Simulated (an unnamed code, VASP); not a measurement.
**One calculation of InP, two programs**

```
CELL_PARAMETERS angstrom
0.00000 2.93050 2.93050
2.93050 0.00000 2.93050
2.93050 2.93050 0.00000
ATOMIC_POSITIONS crystal
In 0.00095 0.00049 0.99820
P 0.24649 0.24817 0.25667
```

Alike in both runs: task single point; functional PBE; k mesh 3 × 3 × 3; no spin polarisation.

```csv
,VASP,unnamed code
version,VASP 6.6.1,unnamed code
potentials or method,"VASP PAW PBE potentials, release 64 (In_d, P), cutoff 500 eV","plane waves, PAW"
occupations,"methfessel-paxton of order 1, width 0.1 eV",methfessel-paxton of order 1
valence electrons in the cell,18,18
```

|  | VASP | unnamed code | unnamed code less VASP |
| --- | --- | --- | --- |
| rms of the force components (eV/Å) | 0.146 | 0.150 | +0.0039 |

Atom by atom the forces differ by 0.004 eV/Å (rms over components).

The k mesh is coarse, so the values compare programs but aren't converged.
